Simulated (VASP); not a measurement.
# MgB2 (P6/mmm) in VASP: a series of runs

Runs on MgB2. Level: PBE. Tasks: single point.

Program: VASP 6.6.1. These are calculated values, not measurements. Logs are shortened: lines on timing, memory, paths and dates and some standing lists are left out, and cuts for length are marked.

## Step 1: The cell of the first run

Symmetry: P6/mmm, No. 191, hexagonal system. The conventional cell has a = 3.125 Å, b = 3.125 Å, c = 3.434 Å, α = 90.00°, β = 90.00°, γ = 120.00°. Mg (site symmetry 6/mmm) has 12 B at 2.49 Å and 6 Mg at 3.12 Å within 3.3 Å. B (site symmetry -6m2) has 3 B at 1.80 Å and 6 Mg at 2.49 Å within 2.5 Å.

## Step 2: Single point, PBE

INCAR reads:

```
PREC = Accurate
ENCUT = 600
EDIFF = 1E-6
ISMEAR = -1
SIGMA = 0.1
LREAL = False
LASPH = True
NELM = 120
ALGO = Normal
ISIF = 2
LWAVE = False
LCHARG = False
GGA = PE
NBANDS = 11
GGA_COMPAT = False
```

KPOINTS reads:

```
regular mesh
0
Gamma
  12 12 9
```

POSCAR reads:

```
MgB2
1.0
    3.1245555892      0.0000000000      0.0000000000
   -1.5622777946      2.7059441404      0.0000000000
    0.0000000000      0.0000000000      3.4343651509
Mg B
1 2
Direct
    0.0000000000      0.0000000000      0.0000000000
    0.3333333333      0.6666666667      0.5000000000
    0.6666666667      0.3333333333      0.5000000000
```

Potentials or basis: VASP PAW PBE potentials, release 64 (Mg, B).

The run is started by

```bash
> cat potpaw_PBE.64/Mg/POTCAR potpaw_PBE.64/B/POTCAR > POTCAR
> mpirun -np 1 vasp_std > vasp.out
```

OUTCAR:

```text
PREC = Accurate
   ENCUT = 600
   EDIFF = 1E-6
   ISMEAR = -1
   LREAL = False
   LASPH = True
   NELM = 120
   ISIF = 2
   GGA = PE

 ion  position               nearest neighbor table
   1  0.000  0.000  0.000-   2 2.49   2 2.49   3 2.49   3 2.49   2 2.49   3 2.49   2 2.49   3 2.49
                             3 2.49   3 2.49   2 2.49   2 2.49
   2  0.333  0.667  0.500-   3 1.80   3 1.80   3 1.80   1 2.49   1 2.49   1 2.49   1 2.49   1 2.49
                             1 2.49
   3  0.667  0.333  0.500-   2 1.80   2 1.80   2 1.80   1 2.49   1 2.49   1 2.49   1 2.49   1 2.49
                             1 2.49

  LATTYP: Found a hexagonal cell.
 ALAT       =     3.1245555892
 C/A-ratio  =     1.0991531605

  Lattice vectors:

 A1 = (   3.1245555892,   0.0000000000,   0.0000000000)
 A2 = (  -1.5622777946,   2.7059441404,   0.0000000000)
 A3 = (   0.0000000000,   0.0000000000,   3.4343651509)

Analysis of symmetry for initial positions (statically):
=====================================================================
 Subroutine PRICEL returns:
 Original cell was already a primitive cell.

 Routine SETGRP: Setting up the symmetry group for a
 hexagonal supercell.

 Subroutine GETGRP returns: Found 24 space group operations
 (whereof 24 operations were pure point group operations)
 out of a pool of 24 trial point group operations.

The static configuration has the point symmetry D_6h.

Analysis of symmetry for dynamics (positions and initial velocities):
=====================================================================
 Subroutine PRICEL returns:
 Original cell was already a primitive cell.

 Routine SETGRP: Setting up the symmetry group for a
 hexagonal supercell.

 Subroutine GETGRP returns: Found 24 space group operations
 (whereof 24 operations were pure point group operations)
 out of a pool of 24 trial point group operations.

The dynamic configuration has the point symmetry D_6h.

 Subroutine INISYM returns: Found 24 space group operations
 (whereof 24 operations are pure point group operations),
 and found     1 'primitive' translations

----------------------------------------------------------------------------------------

                                     Primitive cell

  volume of cell :      29.0371

  direct lattice vectors                    reciprocal lattice vectors
     3.124555589  0.000000000  0.000000000     0.320045514  0.184778389  0.000000000
    -1.562277795  2.705944140  0.000000000     0.000000000  0.369556779  0.000000000
     0.000000000  0.000000000  3.434365151     0.000000000  0.000000000  0.291174629

  length of vectors
     3.124555589  3.124555264  3.434365151     0.369556740  0.369556779  0.291174629

  position of ions in fractional coordinates (direct lattice)
     0.000000000  0.000000000  0.000000000
     0.333333333  0.666666667  0.500000000
     0.666666667  0.333333333  0.500000000

  ion indices of the primitive-cell ions
   primitive index   ion index
                 1           1
                 2           2
                 3           3

----------------------------------------------------------------------------------------

 KPOINTS: regular mesh

Automatic generation of k-mesh.
 Grid dimensions read from file:
 generate k-points for:   12   12    9

 Generating k-lattice:

  Cartesian coordinates                     Fractional coordinates (reciprocal lattice)
     0.026670460  0.015398199  0.000000000     0.083333333 -0.000000000  0.000000000
     0.000000000  0.030796398  0.000000000     0.000000000  0.083333333  0.000000000
     0.000000000  0.000000000  0.032352737     0.000000000  0.000000000  0.111111111

  Length of vectors
     0.030796395  0.030796398  0.032352737

  Shift w.r.t. Gamma in fractional coordinates (k-lattice)
     0.000000000  0.000000000  0.000000000

 Subroutine IBZKPT returns following result:
 ===========================================

 Found     95 irreducible k-points:

 Following reciprocal coordinates:
            Coordinates               Weight
  0.000000  0.000000  0.000000      1.000000
  0.083333  0.000000  0.000000      6.000000
  0.166667  0.000000  0.000000      6.000000
  0.250000  0.000000  0.000000      6.000000
  0.333333  0.000000  0.000000      6.000000
  0.416667 -0.000000  0.000000      6.000000
[... 16 lines left out ...]
  0.250000  0.000000  0.111111     12.000000
  0.333333  0.000000  0.111111     12.000000
 [... further k-points ...]
   k-points           NKPTS =     95   k-points in BZ     NKDIM =     95   number of bands    NBANDS=     11
   number of dos      NEDOS =    301   number of ions     NIONS =      3
   total plane-waves  NPLWV =  21952
   dimension x,y,z NGX =    28 NGY =   28 NGZ =   28
   dimension x,y,z NGXF=    56 NGYF=   56 NGZF=   56
   ions per type =               1   2
   NGX,Y,Z   is equivalent  to a cutoff of  14.90, 14.90, 13.55 a.u.
   NGXF,Y,Z  is equivalent  to a cutoff of  29.80, 29.80, 27.11 a.u.
 SYSTEM =  unknown system
   PREC   = accura    normal or accurate (medium, high low for compatibility)
   ISTART =      0    job   : 0-new  1-cont  2-samecut
   ICHARG =      2    charge: 1-file 2-atom 10-const
   ISPIN  =      1    spin polarized calculation?
   LNONCOLLINEAR =      F non collinear calculations
   LSORBIT =      F    spin-orbit coupling
   LASPH  =      T    aspherical Exc in radial PAW
   ENCUT  =  600.0 eV  44.10 Ry    6.64 a.u.   6.24  6.24  6.86*2*pi/ulx,y,z
   NELM   =    120;   NELMIN=  2; NELMDL= -5     # of ELM steps
   EDIFF  = 0.1E-05   stopping-criterion for ELM
   LREAL  =      F    real-space projection
   EDIFFG = 0.1E-04   stopping-criterion for IOM
   NSW    =      0    number of steps for IOM
   IBRION =     -1    ionic relax: 0-MD 1-quasi-New 2-CG
   NFREE  =      0    steps in history (QN), initial steepest desc. (CG)
   ISIF   =      2    stress and relaxation
   ISYM   =      2    0-nonsym 1-usesym 2-fastsym
   POTIM  = 0.5000    time-step for ionic-motion
   TEBEG  =    0.0;   TEEND  =   0.0 temperature during run
   PSTRESS=    0.0 pullay stress
   NELECT =       8.0000    total number of electrons
   NUPDOWN=      -1.0000    fix difference up-down
   EMIN   =  10.00;   EMAX   =-10.00  energy-range for DOS
   EFERMI =   0.00;   METHOD = LEGACY
   ISMEAR =    -1;   SIGMA  =   0.10  broadening in eV -4-tet -1-fermi 0-gaus
   EFERMI_NEDOS =   21; number of points for ismear=-14 and -15
   IALGO  =     38    algorithm
   IMIX   =      4    mixing-type and parameters
     AMIX     =   0.40;   BMIX     =  1.00
     AMIX_MAG =   1.60;   BMIX_MAG =  1.00
  volume/ion in A,a.u.               =       9.68        65.32
  Fermi-wavevector in a.u.,A,eV,Ry     =   1.065255  2.013040 15.439463  1.134769
  Thomas-Fermi vector in A             =   2.200801
   LORBIT       =      0    0 simple, 1 ext, 2 COOP (PROOUT), +10 PAW based schemes
   GGA     = PE    functional components
   LHFCALC =     F    Hartree Fock is set to
   AEXX    =    0.0000 exact exchange contribution
   IVDW    =     0    specifies the selected vdW correction
   LEPSILON=     F    determine dielectric tensor
   LRPA    =     F    only Hartree local field effects (RPA)
 non-spin polarized calculation
  energy-cutoff  :      600.00
  volume of cell :       29.04
 maximum number of plane-waves:       982
 NGX is ok and might be reduce to    28

 number of electron       8.0000000 magnetization

 Free energy of the ion-electron system (eV)
  ---------------------------------------------------
  ext. energy  EPLUGINS =         0.00000000
  ---------------------------------------------------
  free energy    TOTEN  =       -15.30785180 eV

  energy without entropy =      -15.28765368  energy(sigma->0) =      -15.29775274

 E-fermi :   5.1868     XC(G=0): -10.9261

 val. band max:        5.1807006520   @ k =   0.0833   0.0000   0.1111
 cond. band min:       5.1949782526   @ k =   0.3333   0.3333   0.2222
 fundamental gap:      0.0142776007
 Fermi energy:         5.1867653968

 k-point     1 :       0.0000    0.0000    0.0000
  band No.  band energies     occupation
      1      -7.1439      2.00000
      2       2.7197      2.00000
      3       5.4116      0.19098
      4       5.4116      0.19098
      5       7.5432      0.00000
      6      11.1503      0.00000
      7      11.1503      0.00000
      8      12.7049      0.00000
      9      14.9542      0.00000
     10      17.4154      0.00000
     11      21.5578      0.00000

 k-point     2 :       0.0833    0.0000    0.0000
  band No.  band energies     occupation
      1      -7.0261      2.00000
      2       2.8325      2.00000
      3       4.7994      1.95930
      4       5.1340      1.25800
      5       7.6367      0.00000
      6      11.0730      0.00000
      7      11.6650      0.00000
      8      13.0230      0.00000
      9      14.5612      0.00000
     10      18.0028      0.00000
     11      20.9708      0.00000

 k-point     3 :       0.1667    0.0000    0.0000
  band No.  band energies     occupation
      1      -6.6741      2.00000
      2       3.1683      2.00000
      3       3.3825      2.00000
      4       4.5241      1.99735
      5       7.9261      0.00000
      6      10.7031      0.00000
      7      12.9758      0.00000
      8      13.5046      0.00000
      9      13.8368      0.00000
     10      19.4735      0.00000
     11      19.8989      0.00000

 k-point     4 :       0.2500    0.0000    0.0000
  band No.  band energies     occupation
      1      -6.0922      2.00000
      2       1.7055      2.00000
      3       3.7167      2.00000
      4       3.8872      2.00000
      5       8.3577      0.00000
      6      10.2991      0.00000
      7      12.0640      0.00000
      8      14.4095      0.00000
      9      14.7391      0.00000
     10      19.2498      0.00000
     11      19.3325      0.00000

 k-point     5 :       0.3333    0.0000    0.0000
  band No.  band energies     occupation
      1      -5.2887      2.00000
      2       0.0286      2.00000
      3       3.3759      2.00000
      4       4.4471      1.99877
      5       8.7337      0.00000
      6      10.2146      0.00000
      7      10.5327      0.00000
      8      14.1193      0.00000
      9      16.6962      0.00000
     10      18.5705      0.00000
     11      19.6298      0.00000
[... 211 lines left out ...]
 k-point    21 :       0.0833    0.0000    0.1111
  band No.  band energies     occupation
      1      -6.9134      2.00000
      2       1.9932      2.00000
      3       4.8533      1.93119
      4       5.1807      1.03031
      5       8.7221      0.00000
      6      11.1389      0.00000
      7      11.7088      0.00000
      8      12.9054      0.00000
      9      14.5795      0.00000
     10      18.0947      0.00000
     11      19.9927      0.00000

 k-point    22 :       0.1667    0.0000    0.1111
  band No.  band energies     occupation
      1      -6.5631      2.00000
      2       2.3367      2.00000
      3       3.4499      2.00000
      4       4.5682      1.99589
      5       8.9551      0.00000
      6      10.8204      0.00000
      7      12.6966      0.00000
      8      13.0229      0.00000
      9      14.4874      0.00000
     10      18.9809      0.00000
     11      19.1548      0.00000

 k-point    23 :       0.2500    0.0000    0.1111
  band No.  band energies     occupation
      1      -5.9841      2.00000
      2       1.7738      2.00000
      3       2.9114      2.00000
      4       3.9289      1.99999
      5       9.1958      0.00000
      6      10.5456      0.00000
      7      11.4133      0.00000
      8      14.7879      0.00000
      9      15.0256      0.00000
     10      18.3063      0.00000
     11      18.4292      0.00000

 k-point    24 :       0.3333    0.0000    0.1111
  band No.  band energies     occupation
      1      -5.1847      2.00000
      2       0.1079      2.00000
      3       3.4159      2.00000
      4       3.6665      2.00000
      5       8.9977      0.00000
      6      10.0174      0.00000
      7      10.8743      0.00000
      8      14.8745      0.00000
      9      16.7014      0.00000
     10      17.9650      0.00000
     11      17.9920      0.00000

 [... further k-points ...]
[... 5 lines left out ...]
  --------------------------------------------------------------------------------------
  -------------------------------------------------------------------------------------
  Total       -1.2180378     -1.2180375      0.9266138      0.0000000     -0.0000000      0.0000000
  in kB      -67.2075105    -67.2074918     51.1276483      0.0000000     -0.0000000      0.0000000
  external PRESSURE =     -27.7624513 kB  Pullay stress =       0.0000000 kB

 VOLUME and BASIS-vectors are now :
 -----------------------------------------------------------------------------
  energy-cutoff  :      600.00
  volume of cell :       29.04
      direct lattice vectors                 reciprocal lattice vectors
     3.124555589  0.000000000  0.000000000     0.320045514  0.184778389  0.000000000
    -1.562277795  2.705944140  0.000000000     0.000000000  0.369556779  0.000000000
     0.000000000  0.000000000  3.434365151     0.000000000  0.000000000  0.291174629

 POSITION                                       TOTAL-FORCE (eV/Angst)
 -----------------------------------------------------------------------------------
      0.00000      0.00000      0.00000         0.000000      0.000000      0.000000
     -0.00000      1.80396      1.71718        -0.000000      0.000000     -0.000000
      1.56228      0.90198      1.71718         0.000000     -0.000000      0.000000
 -----------------------------------------------------------------------------------
    total drift:                                0.000000      0.000000     -0.000000

  FREE ENERGIE OF THE ION-ELECTRON SYSTEM (eV)
  ---------------------------------------------------
  free  energy   TOTEN  =       -15.3078518024 eV

  energy  without entropy=      -15.2876536824  energy(sigma->0) =      -15.29775274
```

Run time: 37 s. Hardware: 1 thread of Intel Xeon (Emerald Rapids), shared host; peak memory 0.18 GiB.

Results:

- Free energy: -15.3079 eV
- Pressure: -2.8 GPa
- Band gap on the k mesh: zero (bands 4 and 5 overlap by 3.96 eV)

Stress tensor (GPa, compression positive):
```
-6.72  0.00  0.00
 0.00 -6.72  0.00
 0.00  0.00  5.11
```

Caveat: the stress differs along the axes, from -7 to 5 GPa.

## Step 3: Single point, PBE

INCAR reads:

```
ALGO = Normal ; EDIFF = 1E-6
ENCUT = 600 ; GGA = PE
GGA_COMPAT = False ; ISIF = 2
ISMEAR = -1 ; LASPH = True
LCHARG = True ; LELF = True
LREAL = False ; LVHAR = True
LWAVE = False ; NBANDS = 11
NELM = 120 ; PREC = Accurate
SIGMA = 0.1
```

KPOINTS reads:

```
k-points
0
Gamma
  12 12 9
```

POSCAR reads:

```
MgB2
1.0
    3.2567332873      0.0000000000      0.0000000000
   -1.6283666436      2.8204133688      0.0000000000
    0.0000000000      0.0000000000      3.1612481897
Mg B
1 2
Direct
    0.0000000000      0.0000000000      0.0000000000
    0.3333333333      0.6666666667      0.5000000000
    0.6666666667      0.3333333333      0.5000000000
```

Potentials or basis: VASP PAW PBE potentials, release 64 (Mg, B).

The run is started by

```bash
> cat potpaw_PBE.64/Mg/POTCAR potpaw_PBE.64/B/POTCAR > POTCAR
> mpirun -np 1 vasp_std > vasp.out
```

Wall time 28 s (1 thread of Intel Xeon 8481C, shared host); peak memory 0.19 GiB.

Results (log left out):

- Free energy: -14.9238 eV
- Pressure: -6.6 GPa
- Band gap on the k mesh: zero (bands 4 and 5 overlap by 4.97 eV)

Stress tensor (GPa, compression positive):
```
-19.49   0.00   0.00
  0.00 -19.49   0.00
  0.00   0.00  19.08
```

Levels at points of the mesh, in eV from the Fermi level:
```
           k point  band 1  band 2  band 3  band 4  band 5  band 6  band 7  band 8  band 9
(0.00, 0.00, 0.00)  -12.52   -1.22   -0.64   -0.64    4.22    4.47    4.47    5.34    9.04
(0.50, 0.00, 0.00)   -9.07   -8.24   -2.92    1.30    2.25    3.97    7.41    8.71   12.29
```

Caveat: the stress differs along the axes, from -19 to 19 GPa.

## Step 4: Single point, PBE

INCAR reads:

```
PREC = Accurate
ENCUT = 600
EDIFF = 1E-6
ISMEAR = -1
SIGMA = 0.1
LREAL = False
LASPH = True
NELM = 120
ALGO = Normal
ISIF = 2
LWAVE = False
LCHARG = True
GGA = PE
LELF = True
LVHAR = True
NBANDS = 11
GGA_COMPAT = False
```

KPOINTS reads:

```
regular mesh
0
Gamma
  12 12 9
```

POSCAR reads:

```
MgB2
1.0
    3.0115195045      0.0000000000      0.0000000000
   -1.5057597523      2.6080520331      0.0000000000
    0.0000000000      0.0000000000      3.6970184621
Mg B
1 2
Direct
    0.0000000000      0.0000000000      0.0000000000
    0.3333333333      0.6666666667      0.5000000000
    0.6666666667      0.3333333333      0.5000000000
```

The run is started by

```bash
> cat potpaw_PBE.64/Mg/POTCAR potpaw_PBE.64/B/POTCAR > POTCAR
> mpirun -np 1 vasp_std > vasp.out
```

Run time: 20 s. Hardware: 1 thread of Intel Xeon 8481C, shared host; peak memory 0.17 GiB.

Results (log left out):

- Free energy: -15.2493 eV
- Pressure: 2.1 GPa
- Band gap on the k mesh: zero (bands 4 and 5 overlap by 3.29 eV)

Stress tensor (GPa, compression positive):
```
  9.32   0.00   0.00
  0.00   9.32   0.00
  0.00   0.00 -12.49
```

Levels at points of the mesh, in eV from the Fermi level:
```tsv
k point	band 1	band 2	band 3	band 4	band 5	band 6	band 7	band 8	band 9
(0.00, 0.00, 0.00)	-12.50	-3.67	0.45	0.68	0.68	7.01	7.01	9.24	10.40
(0.50, 0.00, 0.00)	-8.41	-7.78	-1.97	-0.21	2.69	4.27	4.34	6.55	12.29
```

Caveat: the stress differs along the axes, from -12 to 9 GPa.

## Step 5: Overview

```tsv
cell	gap on the mesh (eV)	pressure (GPa)
a = 3.125, b = 3.125, c = 3.434 Å, angles 90.0, 90.0, 120.0°, 3 atoms	none	-2.8
a = 3.257, b = 3.257, c = 3.161 Å, angles 90.0, 90.0, 120.0°, 3 atoms	none	-6.6
a = 3.012, b = 3.012, c = 3.697 Å, angles 90.0, 90.0, 120.0°, 3 atoms	none	2.1
```

Alike in all rows: task single point; level PBE; potentials or basis VASP PAW PBE potentials, release 64 (Mg, B); no spin polarisation; k mesh 12 × 12 × 9; cutoff (eV) 600; smearing fermi-dirac 0.1 eV.

Caveats: the stress differs along the axes, from -7 to 5 GPa (at least some runs); the stress differs along the axes, from -19 to 19 GPa (at least some runs); the stress differs along the axes, from -12 to 9 GPa (at least some runs).

Absolute energies hang on the potentials; compare differences alone.

The gap in the log of VASP goes by the Fermi energy; the results here count the filled bands.